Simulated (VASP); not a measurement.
# Ir4Pt (P-6m2) in VASP: single point with PBE

Aim: the single point of Ir4Pt with PBE.

Program: VASP 6.6.1. These are calculated values, not measurements. Logs are shortened: lines on timing, memory, paths and dates and some standing lists are left out, and cuts for length are marked.

## (1) The cell of the first run

Symmetry: P-6m2, No. 187, hexagonal system. The conventional cell has a = 5.329 Å, b = 5.329 Å, c = 3.929 Å, α = 90.00°, β = 90.00°, γ = 120.00°. Within 3.3 Å of Ir (site symmetry mm2) lie 6 Ir at 2.54 to 2.78 Å and 2 Pt at 2.67 Å. Within 3.3 Å of Ir (site symmetry -6m2) lie 6 Ir at 2.54 Å. Within 3.5 Å of Pt (site symmetry -6m2) lie 6 Ir at 2.67 Å.

The cell was generated, and may not be a known phase.

## (2) Single point, PBE

INCAR

```
SYSTEM = Ir4Pt
ALGO = Normal ; EDIFF = 1E-6
ENCUT = 500 ; GGA = PE
GGA_COMPAT = .FALSE. ; ISIF = 2
ISMEAR = 0 ; LASPH = .TRUE.
LCHARG = .TRUE. ; LELF = .TRUE.
LREAL = .FALSE. ; LVHAR = .TRUE.
LWAVE = .FALSE. ; NBANDS = 31
NELM = 120 ; PREC = Accurate
SIGMA = 0.2
```

KPOINTS

```
k-points
0
G
  5 5 3
  0 0 0
```

POSCAR

```
Ir4Pt
1.0
    5.3288061373      0.0000000040      0.0000000000
   -2.6644030721      4.6148814847      0.0000000000
    0.0000000000      0.0000000000      3.9293416729
Ir Pt
4 1
Direct
    0.8408100820      0.1591899180      0.0000000000
    0.8408100820      0.6816201640      0.0000000000
    0.3183798360      0.1591899180      0.0000000000
    0.6666666667      0.3333333333      0.5000000000
    0.3333333333      0.6666666667      0.0000000000
```

Potentials or basis: VASP PAW PBE potentials, release 64 (Ir, Pt).

Run with:

```sh
> cat potpaw_PBE.64/Ir/POTCAR potpaw_PBE.64/Pt/POTCAR > POTCAR
> mpirun -np 1 vasp_std > vasp.out
```

OUTCAR:

```text
SYSTEM = Ir4Pt
   EDIFF = 1E-6
   ENCUT = 500
   GGA = PE
   ISIF = 2
   ISMEAR = 0
   LASPH = .TRUE.
   LREAL = .FALSE.
   NELM = 120
   PREC = Accurate

 ion  position               nearest neighbor table
   1  0.841  0.159  0.000-   4 2.54   4 2.54   2 2.54   3 2.54   5 2.67   5 2.67   2 2.78   3 2.78

   2  0.841  0.682  0.000-   4 2.54   4 2.54   1 2.54   3 2.54   5 2.67   5 2.67   1 2.78   3 2.78

   3  0.318  0.159  0.000-   4 2.54   4 2.54   2 2.54   1 2.54   5 2.67   5 2.67   2 2.78   1 2.78

   4  0.667  0.333  0.500-   1 2.54   1 2.54   2 2.54   2 2.54   3 2.54   3 2.54
   5  0.333  0.667  0.000-   3 2.67   2 2.67   1 2.67   1 2.67   3 2.67   2 2.67

  LATTYP: Found a hexagonal cell.
 ALAT       =     5.3288061373
 C/A-ratio  =     0.7373774860

  Lattice vectors:

 A1 = (   5.3288061373,   0.0000000040,   0.0000000000)
 A2 = (  -2.6644030721,   4.6148814847,   0.0000000000)
 A3 = (   0.0000000000,   0.0000000000,   3.9293416729)

Analysis of symmetry for initial positions (statically):
=====================================================================
 Subroutine PRICEL returns:
 Original cell was already a primitive cell.

 Routine SETGRP: Setting up the symmetry group for a
 hexagonal supercell.

 Subroutine GETGRP returns: Found 12 space group operations
 (whereof 12 operations were pure point group operations)
 out of a pool of 24 trial point group operations.

The static configuration has the point symmetry D_3h.

Analysis of symmetry for dynamics (positions and initial velocities):
=====================================================================
 Subroutine PRICEL returns:
 Original cell was already a primitive cell.

 Routine SETGRP: Setting up the symmetry group for a
 hexagonal supercell.

 Subroutine GETGRP returns: Found 12 space group operations
 (whereof 12 operations were pure point group operations)
 out of a pool of 24 trial point group operations.

The dynamic configuration has the point symmetry D_3h.

 Subroutine INISYM returns: Found 12 space group operations
 (whereof 12 operations are pure point group operations),
 and found     1 'primitive' translations

----------------------------------------------------------------------------------------

                                     Primitive cell

  volume of cell :      96.6296

  direct lattice vectors                    reciprocal lattice vectors
     5.328806137  0.000000004  0.000000000     0.187659294  0.108345144  0.000000000
    -2.664403072  4.614881485  0.000000000    -0.000000000  0.216690288  0.000000000
     0.000000000  0.000000000  3.929341673     0.000000000  0.000000000  0.254495558

  length of vectors
     5.328806137  5.328806137  3.929341673     0.216690288  0.216690288  0.254495558

  position of ions in fractional coordinates (direct lattice)
     0.840810082  0.159189918  0.000000000
     0.840810082  0.681620164  0.000000000
     0.318379836  0.159189918  0.000000000
     0.666666667  0.333333333  0.500000000
     0.333333333  0.666666667  0.000000000

  ion indices of the primitive-cell ions
   primitive index   ion index
                 1           1
                 2           2
                 3           3
                 4           4
                 5           5

----------------------------------------------------------------------------------------

 KPOINTS: k-points

Automatic generation of k-mesh.
 Grid dimensions read from file:
 generate k-points for:    5    5    3

 Generating k-lattice:

  Cartesian coordinates                     Fractional coordinates (reciprocal lattice)
     0.037531859  0.021669029  0.000000000     0.200000000 -0.000000000  0.000000000
    -0.000000000  0.043338058  0.000000000     0.000000000  0.200000000  0.000000000
     0.000000000  0.000000000  0.084831853     0.000000000  0.000000000  0.333333333

  Length of vectors
     0.043338058  0.043338058  0.084831853

  Shift w.r.t. Gamma in fractional coordinates (k-lattice)
     0.000000000  0.000000000  0.000000000

 Subroutine IBZKPT returns following result:
 ===========================================

 Found     10 irreducible k-points:

 Following reciprocal coordinates:
            Coordinates               Weight
  0.000000  0.000000  0.000000      1.000000
  0.200000  0.000000  0.000000      6.000000
  0.400000  0.000000  0.000000      6.000000
  0.200000  0.200000  0.000000      6.000000
  0.400000  0.200000  0.000000      6.000000
  0.000000  0.000000  0.333333      2.000000
  0.200000  0.000000  0.333333     12.000000
  0.400000  0.000000  0.333333     12.000000
  0.200000  0.200000  0.333333     12.000000
  0.400000  0.200000  0.333333     12.000000
   k-points           NKPTS =     10   k-points in BZ     NKDIM =     10   number of bands    NBANDS=     31
   number of dos      NEDOS =    301   number of ions     NIONS =      5
   total plane-waves  NPLWV =  48000
   dimension x,y,z NGX =    40 NGY =   40 NGZ =   30
   dimension x,y,z NGXF=    80 NGYF=   80 NGZF=   60
   ions per type =               4   1
   NGX,Y,Z   is equivalent  to a cutoff of  12.48, 12.48, 12.69 a.u.
   NGXF,Y,Z  is equivalent  to a cutoff of  24.96, 24.96, 25.39 a.u.
 SYSTEM =  Ir4Pt
   PREC   = accura    normal or accurate (medium, high low for compatibility)
   ISTART =      0    job   : 0-new  1-cont  2-samecut
   ICHARG =      2    charge: 1-file 2-atom 10-const
   ISPIN  =      1    spin polarized calculation?
   LNONCOLLINEAR =      F non collinear calculations
   LSORBIT =      F    spin-orbit coupling
   LASPH  =      T    aspherical Exc in radial PAW
   ENCUT  =  500.0 eV  36.75 Ry    6.06 a.u.   9.72  9.72  7.16*2*pi/ulx,y,z
   NELM   =    120;   NELMIN=  2; NELMDL= -5     # of ELM steps
   EDIFF  = 0.1E-05   stopping-criterion for ELM
   LREAL  =      F    real-space projection
   EDIFFG = 0.1E-04   stopping-criterion for IOM
   NSW    =      0    number of steps for IOM
   IBRION =     -1    ionic relax: 0-MD 1-quasi-New 2-CG
   NFREE  =      0    steps in history (QN), initial steepest desc. (CG)
   ISIF   =      2    stress and relaxation
   ISYM   =      2    0-nonsym 1-usesym 2-fastsym
   POTIM  = 0.5000    time-step for ionic-motion
   TEBEG  =    0.0;   TEEND  =   0.0 temperature during run
   PSTRESS=    0.0 pullay stress
   NELECT =      46.0000    total number of electrons
   NUPDOWN=      -1.0000    fix difference up-down
   EMIN   =  10.00;   EMAX   =-10.00  energy-range for DOS
   EFERMI =   0.00;   METHOD = LEGACY
   ISMEAR =     0;   SIGMA  =   0.20  broadening in eV -4-tet -1-fermi 0-gaus
   EFERMI_NEDOS =   21; number of points for ismear=-14 and -15
   IALGO  =     38    algorithm
   IMIX   =      4    mixing-type and parameters
     AMIX     =   0.40;   BMIX     =  1.00
     AMIX_MAG =   1.60;   BMIX_MAG =  1.00
  volume/ion in A,a.u.               =      19.33       130.42
  Fermi-wavevector in a.u.,A,eV,Ry     =   1.278274  2.415588 22.231714  1.633985
  Thomas-Fermi vector in A             =   2.410826
   LORBIT       =      0    0 simple, 1 ext, 2 COOP (PROOUT), +10 PAW based schemes
   GGA     = PE    functional components
   LHFCALC =     F    Hartree Fock is set to
   AEXX    =    0.0000 exact exchange contribution
   IVDW    =     0    specifies the selected vdW correction
   LEPSILON=     F    determine dielectric tensor
   LRPA    =     F    only Hartree local field effects (RPA)
 non-spin polarized calculation
 Gauss-broadening in eV      SIGMA  =   0.20
  energy-cutoff  :      500.00
  volume of cell :       96.63
 maximum number of plane-waves:      2468
 NGX is ok and might be reduce to    40

 number of electron      46.0000000 magnetization

 Free energy of the ion-electron system (eV)
  ---------------------------------------------------
  ext. energy  EPLUGINS =         0.00000000
  ---------------------------------------------------
  free energy    TOTEN  =       -38.08742350 eV

  energy without entropy =      -37.97085625  energy(sigma->0) =      -38.02913988

 E-fermi :   6.0826     XC(G=0): -11.7402

 val. band max:        6.0759268632   @ k =   0.0000   0.0000   0.0000
 cond. band min:       6.0930079421   @ k =   0.4000   0.0000   0.0000
 fundamental gap:      0.0170810789
 Fermi energy:         6.0825835062

 k-point     1 :       0.0000    0.0000    0.0000
  band No.  band energies     occupation
      1      -3.2545      2.00000
      2      -0.9586      2.00000
      3      -0.3167      2.00000
      4      -0.3167      2.00000
      5       0.7978      2.00000
      6       0.7978      2.00000
[... 23 lines left out ...]
     30       9.7051      0.00000
     31      12.3399      0.00000

 k-point     2 :       0.2000    0.0000    0.0000
  band No.  band energies     occupation
      1      -2.8892      2.00000
      2      -0.6715      2.00000
      3      -0.0660      2.00000
      4       0.0889      2.00000
      5       0.7543      2.00000
      6       0.9109      2.00000
[... 23 lines left out ...]
     30      11.0054      0.00000
     31      12.7756      0.00000

 k-point     3 :       0.4000    0.0000    0.0000
  band No.  band energies     occupation
      1      -2.0925      2.00000
      2      -0.1504      2.00000
      3       0.6912      2.00000
      4       0.7130      2.00000
      5       1.1286      2.00000
      6       1.1675      2.00000
[... 23 lines left out ...]
     30      13.1473      0.00000
     31      13.8073      0.00000

 k-point     4 :       0.2000    0.2000    0.0000
  band No.  band energies     occupation
      1      -2.2718      2.00000
      2      -0.1581      2.00000
      3       0.3519      2.00000
      4       0.7246      2.00000
      5       0.8498      2.00000
      6       1.0818      2.00000
[... 23 lines left out ...]
     30      11.9964      0.00000
     31      12.6000      0.00000

 k-point     5 :       0.4000    0.2000    0.0000
  band No.  band energies     occupation
      1      -1.7144      2.00000
      2       0.2913      2.00000
      3       0.7166      2.00000
      4       0.9769      2.00000
      5       1.2050      2.00000
      6       1.2087      2.00000
[... 23 lines left out ...]
     30      12.9050      0.00000
     31      14.1842      0.00000

 k-point     6 :       0.0000    0.0000    0.3333
  band No.  band energies     occupation
      1      -2.4281      2.00000
      2      -0.6527      2.00000
      3      -0.5049      2.00000
      4      -0.5049      2.00000
      5       0.1067      2.00000
      6       1.0758      2.00000
[... 23 lines left out ...]
     30       9.0285      0.00000
     31      11.3906      0.00000

 k-point     7 :       0.2000    0.0000    0.3333
  band No.  band energies     occupation
      1      -2.0427      2.00000
      2      -0.4927      2.00000
      3      -0.1679      2.00000
      4      -0.1348      2.00000
      5       0.3128      2.00000
      6       1.1473      2.00000
[... 23 lines left out ...]
     30       9.8447      0.00000
     31      11.5583      0.00000

 k-point     8 :       0.4000    0.0000    0.3333
  band No.  band energies     occupation
      1      -1.2236      2.00000
      2      -0.2025      2.00000
      3       0.4247      2.00000
      4       0.7062      2.00000
      5       1.1014      2.00000
      6       1.3821      2.00000
[... 23 lines left out ...]
     30      10.2132      0.00000
     31      10.6497      0.00000

 k-point     9 :       0.2000    0.2000    0.3333
  band No.  band energies     occupation
      1      -1.3903      2.00000
      2      -0.1710      2.00000
      3       0.2183      2.00000
      4       0.4593      2.00000
      5       0.8887      2.00000
      6       1.2912      2.00000
[... 23 lines left out ...]
     30      11.1935      0.00000
     31      11.3694      0.00000

 k-point    10 :       0.4000    0.2000    0.3333
  band No.  band energies     occupation
      1      -0.7966      2.00000
      2       0.0380      2.00000
      3       0.6316      2.00000
      4       0.9843      2.00000
      5       1.3953      2.00000
      6       1.7413      2.00000
[... 23 lines left out ...]
     30      10.3167      0.00000
     31      11.2828      0.00000

------------------------ aborting loop because EDIFF is reached ----------------------------------------

  FORCE on cell =-STRESS in cart. coord.  units (eV):
  Direction    XX          YY          ZZ          XY          YZ          ZX
  --------------------------------------------------------------------------------------
  -------------------------------------------------------------------------------------
  Total        0.1197584      0.1197584      0.0177215      0.0000000      0.0000000      0.0000000
  in kB        1.9856667      1.9856667      0.2938330      0.0000000      0.0000000      0.0000000
  external PRESSURE =       1.4217221 kB  Pullay stress =       0.0000000 kB

 VOLUME and BASIS-vectors are now :
 -----------------------------------------------------------------------------
  energy-cutoff  :      500.00
  volume of cell :       96.63
      direct lattice vectors                 reciprocal lattice vectors
     5.328806137  0.000000004  0.000000000     0.187659294  0.108345144  0.000000000
    -2.664403072  4.614881485  0.000000000    -0.000000000  0.216690288  0.000000000
     0.000000000  0.000000000  3.929341673     0.000000000  0.000000000  0.254495558

 POSITION                                       TOTAL-FORCE (eV/Angst)
 -----------------------------------------------------------------------------------
      4.05637      0.73464      0.00000         0.025192     -0.014544      0.000000
      2.66440      3.14560      0.00000        -0.000000      0.029089      0.000000
      1.27244      0.73464      0.00000        -0.025192     -0.014544      0.000000
      2.66440      1.53829      1.96467        -0.000000      0.000000     -0.000000
     -0.00000      3.07659      0.00000         0.000000      0.000000     -0.000000
 -----------------------------------------------------------------------------------
    total drift:                                0.000000     -0.000000     -0.000000

  FREE ENERGIE OF THE ION-ELECTRON SYSTEM (eV)
  ---------------------------------------------------
  free  energy   TOTEN  =       -38.0874235037 eV

  energy  without entropy=      -37.9708562516  energy(sigma->0) =      -38.02913988
```

Run time: 37 s. Hardware: 1 thread of Intel Xeon (Emerald Rapids), shared host; peak memory 0.22 GiB.

What came out:

| Property | Result |
| --- | --- |
| Free energy | -38.0874 eV |
| Pressure | 0.1 GPa |
| Largest force | 0.029 eV/Å |
| Band gap on the k mesh | zero (bands 23 and 24 overlap by 1.56 eV) |

Forces on the atoms (eV/Å):
```
Ir   0.025 -0.015  0.000
Ir   0.000  0.029  0.000
Ir  -0.025 -0.015  0.000
Ir   0.000  0.000  0.000
Pt   0.000  0.000  0.000
```

Stress tensor (GPa, compression positive):
```
0.20 0.00 0.00
0.00 0.20 0.00
0.00 0.00 0.03
```

Caveat: the k points lie up to 0.53 Å⁻¹ apart, too coarse for converged energies and pressures of a metal; spin-orbit coupling is left out, which moves the levels of the heavy elements.
